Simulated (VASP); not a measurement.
**VN (l.b): relaxation of cell and atoms with LDA**

The system is VN (l.b).

```
CELL_PARAMETERS angstrom
0.00000 2.04000 2.04000
2.04000 0.00000 2.04000
2.04000 2.04000 0.00000
ATOMIC_POSITIONS crystal
V 0.00000 0.00000 0.00000
N 0.50000 0.50000 0.50000
```

| Quantity | Value |
| --- | --- |
| Program | VASP 6.6.1 |
| Task | relaxation of cell and atoms |
| Functional | LDA |
| Potentials or basis | VASP PAW LDA potentials, release 64 (V_sv, N) |
| Cutoff | 600 eV |
| k mesh | 8 × 8 × 8 |
| Occupations | gaussian, width 0.1 eV |
| Spin | no spin polarisation |
| Dipole correction | no |
| Further INCAR settings | ALGO = Normal; EDIFF = 1e-07; IBRION = 2; EDIFFG = -0.05; NSW = 100; ISIF = 3 |

```yaml
Relaxed_volume: 8.29 Å³/atom
Relaxed_cell: a = 2.862 Å, b = 2.862 Å, c = 2.862 Å, α = 60.00°, β = 60.00°, γ = 60.00°
Space_group_after_relaxing_to_0.05_Å: Fm-3m (No. 225)
Energy_gained_by_relaxing: 5.5 meV/atom
Ionic_steps: 3
Pressure_after_relaxing: -0.1 GPa
```

The path:
| step | energy change (eV) | largest force (eV/Å) | pressure (GPa) | volume (Å³) |
| --- | --- | --- | --- | --- |
| 1 | 0.0000 | 0.0000 | -8.49 | 16.98 |
| 2 | 0.0223 | 0.0000 | 16.50 | 15.90 |
| 3 | -0.0111 | 0.0000 | -0.12 | 16.57 |

Final structure:
```
V N
1.0
     0.00000    2.02365    2.02365
     2.02365    0.00000    2.02365
     2.02365    2.02365    0.00000
V N
1 1
Direct
  0.00000 0.00000 0.00000
  0.50000 0.50000 0.50000
```

Levels at points of the mesh, in eV from the Fermi level:
```
           k point  band 5  band 6  band 7  band 8  band 9  band 10  band 11  band 12  band 13
(0.00, 0.00, 0.00)  -18.20   -2.36   -2.36   -2.36   -1.74    -1.74    -1.74    -0.61    -0.61
(0.50, 0.00, 0.00)  -15.15   -9.37   -6.51   -6.51    0.60     0.60     1.57     5.32     5.32
(0.50, 0.50, 0.00)  -16.34   -6.89   -4.23   -3.81   -3.81     0.46     1.29     1.29     3.02
```

Run time: 7.2 s on 1 thread of Intel(R) Xeon(R) 6975P-C (Granite Rapids), on a shared host, peak memory 0.13 GiB.

Caveat: the bands computed are all filled at some k points, so no gap is given; the run has no spin polarisation.
